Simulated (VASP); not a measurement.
# Al3BN2 (P-3m1) in VASP: further runs

Al3BN2 is run at these levels: PBE; tasks: single point, relaxation of cell and atoms.

All numbers are computed with VASP 6.6.1; they aren't measurements. Logs are shortened: lines on timing, memory, paths and dates and some standing lists are left out, and cuts for length are marked.

## (1) The cell of the first run

The structure is trigonal, space group P-3m1 (No. 164). The conventional cell has a = 2.873 Å, b = 2.873 Å, c = 7.860 Å, α = 90.00°, β = 90.00°, γ = 120.00°. Within 2.7 Å of Al (site symmetry 3m) lie 3 N at 2.04 Å and 3 B at 2.28 Å. Al (site symmetry -3m) has 6 N at 2.03 Å within 2.7 Å. B (site symmetry -3m) has 6 Al at 2.28 Å and 6 B at 2.87 Å within 3.0 Å. Within 2.7 Å of N (site symmetry 3m) lie 6 Al at 2.03 to 2.04 Å.

The cell was generated, and may not be a known phase.

## (2) Single point, PBE, collinear spin, ferromagnetic start

INCAR reads:

```
  PREC = Accurate
  ENCUT = 520
  EDIFF = 1E-7
  ISMEAR = 0
  SIGMA = 0.1
  LREAL = F
  LASPH = T
  NELM = 150
  ALGO = Normal
  ISIF = 2
  LWAVE = F
  LCHARG = T
  ISPIN = 2
  MAGMOM = 0 0 0 0 1 1
  LORBIT = 11
  GGA = PE
  LELF = T
  LVHAR = T
  NBANDS = 24
```

KPOINTS reads:

```
regular mesh
0
Gamma
  6 6 2
```

POSCAR reads:

```
Al3BN2
1.0
    2.8734196326      0.0000000000      0.0000000000
   -1.4367098163      2.4884543976      0.0000000000
    0.0000000000      0.0000000000      7.8599989273
Al B N
3 1 2
Direct
    0.3333333333      0.6666666667      0.6996369796
    0.6666666667      0.3333333333      0.3003630204
    0.0000000000      0.0000000000      0.0000000000
    0.0000000000      0.0000000000      0.5000000000
    0.3333333333      0.6666666667      0.1493750282
    0.6666666667      0.3333333333      0.8506249718
```

Potentials or basis: VASP PAW PBE potentials, release 64 (Al, B, N).

Run with:

```
> cat potpaw_PBE.64/Al/POTCAR potpaw_PBE.64/B/POTCAR potpaw_PBE.64/N/POTCAR > POTCAR
> mpirun -np 1 vasp_std > vasp.out
```

OUTCAR:

```text
PREC = Accurate
   ENCUT = 520
   EDIFF = 1E-7
   ISMEAR = 0
   LREAL = F
   LASPH = T
   NELM = 150
   ISIF = 2
   ISPIN = 2
   LORBIT = 11
   GGA = PE

 ion  position               nearest neighbor table
   1  0.333  0.667  0.700-   6 2.04   6 2.04   6 2.04   4 2.28   4 2.28   4 2.28   3 2.89   3 2.89
                             3 2.89
   2  0.667  0.333  0.300-   5 2.04   5 2.04   5 2.04   4 2.28   4 2.28   4 2.28   3 2.89   3 2.89
                             3 2.89
   3  0.000  0.000  0.000-   5 2.03   6 2.03   6 2.03   5 2.03   6 2.03   5 2.03   1 2.89   2 2.89
                             1 2.89   2 2.89   2 2.89   1 2.89
   4  0.000  0.000  0.500-   1 2.28   2 2.28   2 2.28   1 2.28   2 2.28   1 2.28
   5  0.333  0.667  0.149-   3 2.03   3 2.03   3 2.03   2 2.04   2 2.04   2 2.04
   6  0.667  0.333  0.851-   3 2.03   3 2.03   3 2.03   1 2.04   1 2.04   1 2.04

  LATTYP: Found a hexagonal cell.
 ALAT       =     2.8734196326
 C/A-ratio  =     2.7354163096

  Lattice vectors:

 A1 = (   2.8734196326,   0.0000000000,   0.0000000000)
 A2 = (  -1.4367098163,   2.4884543976,   0.0000000000)
 A3 = (   0.0000000000,   0.0000000000,   7.8599989273)

Analysis of symmetry for initial positions (statically):
=====================================================================
 Subroutine PRICEL returns:
 Original cell was already a primitive cell.

 Routine SETGRP: Setting up the symmetry group for a
 hexagonal supercell.

 Subroutine GETGRP returns: Found 12 space group operations
 (whereof 12 operations were pure point group operations)
 out of a pool of 24 trial point group operations.

The static configuration has the point symmetry D_3d.

Analysis of symmetry for dynamics (positions and initial velocities):
=====================================================================
 Subroutine PRICEL returns:
 Original cell was already a primitive cell.

 Routine SETGRP: Setting up the symmetry group for a
 hexagonal supercell.

 Subroutine GETGRP returns: Found 12 space group operations
 (whereof 12 operations were pure point group operations)
 out of a pool of 24 trial point group operations.

The dynamic configuration has the point symmetry D_3d.

Analysis of structural, dynamic, and magnetic symmetry:
=====================================================================
 Subroutine PRICEL returns:
 Original cell was already a primitive cell.

 Routine SETGRP: Setting up the symmetry group for a
 hexagonal supercell.

[... 135 lines left out ...]
  volume of cell :       56.20
 maximum number of plane-waves:      1541
 NGX is ok and might be reduce to    24

 number of electron      21.9999997 magnetization       0.3878395

 Free energy of the ion-electron system (eV)
  ---------------------------------------------------
  ext. energy  EPLUGINS =         0.00000000
  ---------------------------------------------------
  free energy    TOTEN  =       -38.13411048 eV

  energy without entropy =      -38.12488105  energy(sigma->0) =      -38.12949577

 E-fermi :   9.7010     XC(G=0): -11.7066

 val. band max:        9.5259344575   @ k =   0.1667   0.1667   0.5000
 cond. band min:       9.7160714787   @ k =   0.3333   0.1667   0.5000
 fundamental gap:      0.1901370212
 Fermi energy:         9.7010302524

 spin component 1

 k-point     1 :       0.0000    0.0000    0.0000
  band No.  band energies     occupation
      1      -8.5750      1.00000
      2      -7.0485      1.00000
      3      -1.9739      1.00000
      4       2.4202      1.00000
      5       2.4848      1.00000
      6       7.4685      1.00000
[... 353 lines left out ...]
     22      21.3814      0.00000
     23      23.4382      0.00000
 Fermi energy:         9.7010302524

 spin component 2

 k-point     1 :       0.0000    0.0000    0.0000
  band No.  band energies     occupation
      1      -8.5655      1.00000
      2      -7.0396      1.00000
      3      -1.7346      1.00000
      4       2.5060      1.00000
      5       2.5877      1.00000
      6       7.4799      1.00000
[... 353 lines left out ...]
     22      21.3967      0.00000
     23      23.6626      0.00000
 [bands above 23 left out]

------------------------ aborting loop because EDIFF is reached ----------------------------------------

  FORCE on cell =-STRESS in cart. coord.  units (eV):
  Direction    XX          YY          ZZ          XY          YZ          ZX
  --------------------------------------------------------------------------------------
  -------------------------------------------------------------------------------------
  Total       -0.1454290     -0.1454290     -0.0669994      0.0000000      0.0000000     -0.0000000
  in kB       -4.1458194     -4.1458194     -1.9099874      0.0000000      0.0000000     -0.0000000
  external PRESSURE =      -3.4005421 kB  Pullay stress =       0.0000000 kB

 VOLUME and BASIS-vectors are now :
 -----------------------------------------------------------------------------
  energy-cutoff  :      520.00
  volume of cell :       56.20
      direct lattice vectors                 reciprocal lattice vectors
     2.873419633  0.000000000  0.000000000     0.348017390  0.200927934  0.000000000
    -1.436709816  2.488454398  0.000000000     0.000000000  0.401855867  0.000000000
     0.000000000  0.000000000  7.859998927     0.000000000  0.000000000  0.127226480

 POSITION                                       TOTAL-FORCE (eV/Angst)
 -----------------------------------------------------------------------------------
     -0.00000      1.65897      5.49915         0.000000      0.000000      0.023535
      1.43671      0.82948      2.36085         0.000000     -0.000000     -0.023535
      0.00000      0.00000      0.00000         0.000000      0.000000      0.000000
      0.00000      0.00000      3.93000         0.000000      0.000000      0.000000
     -0.00000      1.65897      1.17409        -0.000000     -0.000000     -0.015763
      1.43671      0.82948      6.68591        -0.000000      0.000000      0.015763
 -----------------------------------------------------------------------------------
    total drift:                               -0.000000     -0.000000      0.000000

  FREE ENERGIE OF THE ION-ELECTRON SYSTEM (eV)
  ---------------------------------------------------
  free  energy   TOTEN  =       -38.1341104839 eV

  energy  without entropy=      -38.1248810536  energy(sigma->0) =      -38.12949577

 total charge

# of ion       s       p       d       tot
------------------------------------------
    1        0.344   0.388   0.000   0.732
    2        0.344   0.388   0.000   0.732
    3        0.317   0.396   0.000   0.713
    4        0.735   1.028   0.000   1.763
    5        1.222   2.625   0.000   3.847
    6        1.222   2.625   0.000   3.847
--------------------------------------------------
tot          4.183   7.452   0.000  11.635

 magnetization (x)

# of ion       s       p       d       tot
------------------------------------------
    1        0.003   0.008   0.000   0.011
    2        0.003   0.008   0.000   0.011
    3        0.000   0.000   0.000   0.001
    4        0.032   0.123   0.000   0.155
    5       -0.000   0.005   0.000   0.005
    6       -0.000   0.005   0.000   0.005
--------------------------------------------------
tot          0.038   0.149   0.000   0.187
```

stdout:

```text
POSCAR found type information on POSCAR AlB N
 POSCAR found :  3 types and       6 ions
 scaLAPACK will be used
 LDA part: xc-table for (Slater+PW92), standard interpolation
 POSCAR, INCAR and KPOINTS ok, starting setup
 FFT: planning ... GRIDC
 FFT: planning ... GRID_SOFT
 FFT: planning ... GRID
 WAVECAR not read
 entering main loop
```

Wall time 19 s (1 thread of Intel Xeon 6975P-C (Granite Rapids), shared host); peak memory 0.2 GiB.

What came out:

* Free energy: -38.1341 eV
* Pressure: -0.3 GPa
* Largest force: 0.024 eV/Å
* Net moment: 0.39 μB per cell
* Site moments: Al +0.01, +0.00 (each value once); B +0.15; N +0.01 μB
* Valence electrons inside the program's atomic spheres: Al 0.73, 0.71 (each value once); B 1.76; N 3.85

Forces on the atoms (eV/Å):
```
Al   0.000  0.000  0.024
Al   0.000  0.000 -0.024
Al   0.000  0.000  0.000
B    0.000  0.000  0.000
N    0.000  0.000 -0.016
N    0.000  0.000  0.016
```

Stress tensor (GPa, compression positive):
```
-0.41  0.00  0.00
 0.00 -0.41  0.00
 0.00  0.00 -0.19
```

Caveat: the k points lie up to 0.42 Å⁻¹ apart; a moment this small can come from the mesh or the smearing.

(Continued in part 2 of 2.)
